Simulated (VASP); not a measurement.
# TcPt3 (I4/mmm) in VASP: single point with LDA

Aim: the single point of TcPt3 with LDA.

Everything below comes from runs of VASP 6.6.1. Logs are shortened: lines on timing, memory, paths and dates and some standing lists are left out, and cuts for length are marked.

## (1) The cell of the first run

It takes space group I4/mmm (No. 139, tetragonal). Conventional cell: a = 3.878 Å, b = 3.878 Å, c = 7.937 Å, α = 90.00°, β = 90.00°, γ = 90.00°. Tc (site symmetry 4/mmm) has 12 Pt at 2.74 to 2.77 Å within 3.6 Å. Within 3.6 Å of Pt (site symmetry -4m2) lie 8 Pt at 2.74 to 2.77 Å and 4 Tc at 2.77 Å. Pt (site symmetry 4/mmm) has 4 Tc at 2.74 Å and 8 Pt at 2.77 Å within 3.6 Å.

## (2) Single point, LDA

The input, INCAR:

```
SYSTEM = TcPt3
  ALGO = Normal
  EDIFF = 1E-6
  ENCUT = 500
  GGA_COMPAT = .FALSE.
  ISIF = 2
  ISMEAR = -1
  LASPH = .TRUE.
  LCHARG = .FALSE.
  LREAL = .FALSE.
  LWAVE = .FALSE.
  NBANDS = 30
  NELM = 120
  PREC = Accurate
  SIGMA = 0.15
```

The input, KPOINTS:

```
k-points
0
G
  8 8 8
  0 0 0
```

The input, POSCAR:

```
TcPt3
1.0
   -1.9387880000      1.9387880000      3.9682870000
    1.9387880000     -1.9387880000      3.9682870000
    1.9387880000      1.9387880000     -3.9682870000
Tc Pt
1 3
Direct
    0.0000000000      0.0000000000      0.0000000000
    0.7500000000      0.2500000000      0.5000000000
    0.2500000000      0.7500000000      0.5000000000
    0.5000000000      0.5000000000      0.0000000000
```

Potentials or basis: VASP PAW LDA potentials, release 64 (Tc_pv, Pt).

On the command line:

```console
cat potpaw_LDA.64/Tc_pv/POTCAR potpaw_LDA.64/Pt/POTCAR > POTCAR
mpirun -np 1 vasp_std > vasp.out
```

OUTCAR:

```text
SYSTEM = TcPt3
   EDIFF = 1E-6
   ENCUT = 500
   ISIF = 2
   ISMEAR = -1
   LASPH = .TRUE.
   LREAL = .FALSE.
   NELM = 120
   PREC = Accurate

 ion  position               nearest neighbor table
   1  0.000  0.000  0.000-   4 2.74   4 2.74   4 2.74   4 2.74   3 2.77   2 2.77   3 2.77   2 2.77
                             2 2.77   2 2.77   3 2.77   3 2.77
   2  0.750  0.250  0.500-   3 2.74   3 2.74   3 2.74   3 2.74   4 2.77   1 2.77   4 2.77   1 2.77
                             4 2.77   4 2.77   1 2.77   1 2.77
   3  0.250  0.750  0.500-   2 2.74   2 2.74   2 2.74   2 2.74   4 2.77   1 2.77   4 2.77   1 2.77
                             1 2.77   1 2.77   4 2.77   4 2.77
   4  0.500  0.500  0.000-   1 2.74   1 2.74   1 2.74   1 2.74   3 2.77   2 2.77   3 2.77   2 2.77
                             3 2.77   3 2.77   2 2.77   2 2.77

  LATTYP: Found a body centered tetragonal cell.
 ALAT       =     3.8775760000
 C/A-ratio  =     2.0467874775

  Lattice vectors:

 A1 = (  -1.9387880000,   1.9387880000,   3.9682870000)
 A2 = (   1.9387880000,  -1.9387880000,   3.9682870000)
 A3 = (   1.9387880000,   1.9387880000,  -3.9682870000)

Analysis of symmetry for initial positions (statically):
=====================================================================
 Subroutine PRICEL returns:
 Original cell was already a primitive cell.

 Routine SETGRP: Setting up the symmetry group for a
 body centered tetragonal supercell.

 Subroutine GETGRP returns: Found 16 space group operations
 (whereof 16 operations were pure point group operations)
 out of a pool of 16 trial point group operations.

The static configuration has the point symmetry D_4h.

Analysis of symmetry for dynamics (positions and initial velocities):
=====================================================================
 Subroutine PRICEL returns:
 Original cell was already a primitive cell.

 Routine SETGRP: Setting up the symmetry group for a
 body centered tetragonal supercell.

 Subroutine GETGRP returns: Found 16 space group operations
 (whereof 16 operations were pure point group operations)
 out of a pool of 16 trial point group operations.

The dynamic configuration has the point symmetry D_4h.

 Subroutine INISYM returns: Found 16 space group operations
 (whereof 16 operations are pure point group operations),
 and found     1 'primitive' translations

----------------------------------------------------------------------------------------

                                     Primitive cell

  volume of cell :      59.6656

  direct lattice vectors                    reciprocal lattice vectors
    -1.938788000  1.938788000  3.968287000     0.000000000  0.257893075  0.125998951
[... 93 lines left out ...]
   NSW    =      0    number of steps for IOM
   IBRION =     -1    ionic relax: 0-MD 1-quasi-New 2-CG
   NFREE  =      0    steps in history (QN), initial steepest desc. (CG)
   ISIF   =      2    stress and relaxation
   ISYM   =      2    0-nonsym 1-usesym 2-fastsym
   POTIM  = 0.5000    time-step for ionic-motion
   TEBEG  =    0.0;   TEEND  =   0.0 temperature during run
   PSTRESS=    0.0 pullay stress
   NELECT =      43.0000    total number of electrons
   NUPDOWN=      -1.0000    fix difference up-down
   EMIN   =  10.00;   EMAX   =-10.00  energy-range for DOS
   EFERMI =   0.00;   METHOD = LEGACY
   ISMEAR =    -1;   SIGMA  =   0.15  broadening in eV -4-tet -1-fermi 0-gaus
   EFERMI_NEDOS =   21; number of points for ismear=-14 and -15
   IALGO  =     38    algorithm
   IMIX   =      4    mixing-type and parameters
     AMIX     =   0.40;   BMIX     =  1.00
     AMIX_MAG =   1.60;   BMIX_MAG =  1.00
  volume/ion in A,a.u.               =      14.92       100.66
  Fermi-wavevector in a.u.,A,eV,Ry     =   1.467765  2.773673 29.311479  2.154333
  Thomas-Fermi vector in A             =   2.583343
   LORBIT       =      0    0 simple, 1 ext, 2 COOP (PROOUT), +10 PAW based schemes
   GGA     = CA    functional components
   LHFCALC =     F    Hartree Fock is set to
   AEXX    =    0.0000 exact exchange contribution
   IVDW    =     0    specifies the selected vdW correction
   LEPSILON=     F    determine dielectric tensor
   LRPA    =     F    only Hartree local field effects (RPA)
 non-spin polarized calculation
  energy-cutoff  :      500.00
  volume of cell :       59.67
 maximum number of plane-waves:      1526
   NGX = 17   NGY = 17   NGZ = 17

 number of electron      42.9999995 magnetization

 Free energy of the ion-electron system (eV)
  ---------------------------------------------------
  ext. energy  EPLUGINS =         0.00000000
  ---------------------------------------------------
  free energy    TOTEN  =       -34.81037020 eV

  energy without entropy =      -34.52963829  energy(sigma->0) =      -34.67000424

 E-fermi :  11.7970     XC(G=0): -13.7651

 val. band max:       11.7661211052   @ k =   0.3750   0.2500   0.1250
 cond. band min:      11.8002963942   @ k =   0.2500   0.1250   0.0000
 fundamental gap:      0.0341752890
 Fermi energy:        11.7970092556

 k-point     1 :       0.0000    0.0000    0.0000
  band No.  band energies     occupation
      1     -27.4304      2.00000
      2     -27.3624      2.00000
      3     -27.3624      2.00000
      4       1.7680      2.00000
      5       4.6098      2.00000
      6       5.0210      2.00000
[... 781 lines left out ...]
     29      18.6347      0.00000
     30      22.4076      0.00000

 [... further k-points ...]

------------------------ aborting loop because EDIFF is reached ----------------------------------------

  FORCE on cell =-STRESS in cart. coord.  units (eV):
  Direction    XX          YY          ZZ          XY          YZ          ZX
  --------------------------------------------------------------------------------------
  -------------------------------------------------------------------------------------
  Total       -3.3948269     -3.3948269     -3.8193532      0.0000000      0.0000000     -0.0000000
  in kB      -91.1600408    -91.1600408   -102.5596889      0.0000000      0.0000000     -0.0000000
  external PRESSURE =     -94.9599235 kB  Pullay stress =       0.0000000 kB

 VOLUME and BASIS-vectors are now :
 -----------------------------------------------------------------------------
  energy-cutoff  :      500.00
  volume of cell :       59.67
      direct lattice vectors                 reciprocal lattice vectors
    -1.938788000  1.938788000  3.968287000     0.000000000  0.257893075  0.125998951
     1.938788000 -1.938788000  3.968287000     0.257893075  0.000000000  0.125998951
     1.938788000  1.938788000 -3.968287000     0.257893075  0.257893075  0.000000000

 POSITION                                       TOTAL-FORCE (eV/Angst)
 -----------------------------------------------------------------------------------
      0.00000      0.00000      0.00000         0.000000      0.000000      0.000000
     -0.00000      1.93879      1.98414        -0.000000     -0.000000      0.000000
      1.93879     -0.00000      1.98414        -0.000000     -0.000000     -0.000000
      0.00000      0.00000      3.96829         0.000000      0.000000      0.000000
 -----------------------------------------------------------------------------------
    total drift:                               -0.000000      0.000000      0.000000

  FREE ENERGIE OF THE ION-ELECTRON SYSTEM (eV)
  ---------------------------------------------------
  free  energy   TOTEN  =       -34.8103702010 eV

  energy  without entropy=      -34.5296382878  energy(sigma->0) =      -34.67000424
```

stdout:

```text
POSCAR found type information on POSCAR TcPt
 POSCAR found :  2 types and       4 ions
 scaLAPACK will be used
 LDA part: xc-table for (Slater(with rela. corr.)+CA(PZ))
 , standard interpolation
 POSCAR, INCAR and KPOINTS ok, starting setup
 FFT: planning ... GRIDC
 FFT: planning ... GRID_SOFT
 FFT: planning ... GRID
 WAVECAR not read
 entering main loop
```

Run time: 78 s. Hardware: 1 thread of Intel Xeon (Emerald Rapids), shared host; peak memory 0.23 GiB.

What came out:

- Free energy: -34.8104 eV
- Pressure: -9.5 GPa
- Band gap on the k mesh: zero (an odd number of electrons rules out a gap without spin polarisation)

Stress tensor (GPa, compression positive):
```
 -9.12   0.00   0.00
  0.00  -9.12   0.00
  0.00   0.00 -10.26
```

Caveat: the cell stands under tension; spin-orbit coupling is left out, which moves the levels of the heavy elements.

The gap in the log of VASP goes by the Fermi energy; the results here count the filled bands.